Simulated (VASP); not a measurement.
Ho2O:

```
CELL_PARAMETERS angstrom
2.84677 0.00000 0.00000
-1.42339 2.46538 0.00000
0.00000 0.00000 16.39067
ATOMIC_POSITIONS crystal
Ho 0.66667 0.33333 0.50000
Ho 0.00000 0.00000 0.33374
Ho 0.00000 0.00000 0.00000
Ho 0.00000 0.00000 0.66626
O 0.66667 0.33333 0.16683
O 0.66667 0.33333 0.83317
```

The cell was generated, and may not be a known phase.

| Property | Result |
| --- | --- |
| Program | VASP 6.6.1 |
| Task | relaxation of cell and atoms |
| Functional | PBE |
| Potentials or basis | VASP PAW PBE potentials, release 64 (Ho_3, O), 4f in core |
| Cutoff | 600 eV |
| k mesh | 6 × 6 × 1 |
| Occupations | gaussian, width 0.2 eV |
| Spin | no spin polarisation |

At the start: pressure 16.0 GPa; volume 19.17 Å³/atom.

Problem. How do energy, volume and symmetry change on relaxing?

Solution. Over 19 steps the energy falls by 2692.6 meV/atom and the volume is 19.57 Å³/atom (+2.1 %); space group P-6m2 (No. 187, to 0.1 Å) before and after.

Step by step:
| step | energy change (eV) | largest force (eV/Å) | pressure (GPa) | volume (Å³) |
| --- | --- | --- | --- | --- |
| 1 | 0.0000 | 3.2527 | 15.99 | 115.04 |
| 2 | -9.3469 | 4.5099 | -7.30 | 144.32 |
| 3 | -10.8255 | 3.5217 | -12.62 | 157.47 |
| 4 | -10.7386 | 3.8727 | -11.32 | 153.96 |
| 5 | -13.3899 | 2.7074 | -4.22 | 124.87 |
| 6 | -13.3719 | 2.4684 | -2.56 | 121.80 |
| 7 | -14.6797 | 1.1398 | 6.97 | 110.46 |
| 8 | -14.7350 | 1.3108 | 10.37 | 107.71 |
| 9 | -15.6762 | 0.9158 | 1.68 | 117.60 |
| 10 | -15.7503 | 0.6863 | -2.17 | 123.49 |
| 11 | -15.7631 | 0.7592 | -1.15 | 121.75 |
| 12 | -15.8316 | 0.7681 | -0.86 | 120.29 |
| 13 | -15.9752 | 0.6072 | 0.53 | 115.93 |
| 14 | -15.6148 | 0.4938 | 8.58 | 107.39 |
| 15 | -15.9897 | 0.5125 | 1.11 | 114.79 |
| 16 | -16.0411 | 0.4144 | 1.16 | 114.71 |
| 17 | -16.1270 | 0.0833 | 2.00 | 114.44 |
| 18 | -16.1300 | 0.0439 | 2.40 | 114.36 |
| 19 | -16.1554 | 0.0122 | 0.29 | 117.42 |

Final structure:
```
Ho O
1.0
     3.33945    0.00000    0.00000
    -1.66972    2.89205    0.00000
     0.00000    0.00000   12.15808
Ho O
4 2
Direct
  0.66667 0.33333 0.50000
  0.00000 0.00000 0.26034
  0.00000 0.00000 0.00000
  0.00000 0.00000 0.73966
  0.66667 0.33333 0.11868
  0.66667 0.33333 0.88133
```

Caveat: the k points lie up to 0.52 Å⁻¹ apart in the final cell; a cell axis changed by over 15 % at a fixed basis, so the end point is rough; the run has no spin polarisation.

The PBE cell relaxation behind this (6 atoms in its input) needed 17 min of wall time on one MPI rank of Intel Xeon 6975P-C (Granite Rapids). Launch command: `mpirun -np 1 vasp_std > vasp.out`. The host was shared with other jobs, which can slow a run.
